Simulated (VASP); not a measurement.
A run of VASP 6.6.1 is set up as follows.

The input POSCAR:

```
MgS
1.0
    0.0000000000      2.8100000000      2.8100000000
    2.8100000000      0.0000000000      2.8100000000
    2.8100000000      2.8100000000      0.0000000000
Mg S
1 1
Direct
    0.0000000000      0.0000000000      0.0000000000
    0.2500000000      0.2500000000      0.2500000000
```

File INCAR.step1:

```
SYSTEM = MgS
PREC = Accurate
ENCUT = 660
ISMEAR = 0
SIGMA = 0.02
LREAL = .FALSE.
LASPH = .TRUE.
NELM = 120
GGA = PE
ALGO = Normal
EDIFF = 1E-5
LWAVE = .TRUE.
LCHARG = .FALSE.
GGA_COMPAT = .FALSE.
IBRION = 2
ISIF = 3
EDIFFG = -0.005
NELMIN = 4
NSW = 100
```

Contents of INCAR.step2:

```
SYSTEM = MgS
PREC = Accurate
ENCUT = 660
EDIFF = 1E-7
ISMEAR = 0
SIGMA = 0.02
LREAL = .FALSE.
LASPH = .TRUE.
NELM = 120
ALGO = Normal
ISIF = 3
LWAVE = .FALSE.
LCHARG = .FALSE.
METAGGA = R2SCAN
LMIXTAU = .TRUE.
IBRION = 2
NSW = 100
EDIFFG = -0.002
ISTART = 1
GGA_COMPAT = .FALSE.
NELMIN = 4
```

KPOINTS

```
regular mesh
0
G
  6 6 6
  0 0 0
```

Potentials or basis: VASP PAW PBE potentials, release 64 (Mg, S).

Launch:

```console
$ cat potpaw_PBE.64/Mg/POTCAR potpaw_PBE.64/S/POTCAR > POTCAR
$ cp INCAR.step1 INCAR
$ mpirun -np 1 vasp_std > vasp.out
$ cp INCAR.step2 INCAR
$ mpirun -np 1 vasp_std > vasp.out
```

(1) Predict the space group after relaxing (to 0.1 Å).

(2) What does it give for the band gap on the k mesh?

## Answers

(1) F-43m (No. 216).

(2) 4.15 eV.

Timing: the r2SCAN cell relaxation behind this (2 atoms in its input) took 4.4 min (wall time) on one MPI rank of Intel Xeon 8481C. The host was shared with other jobs.
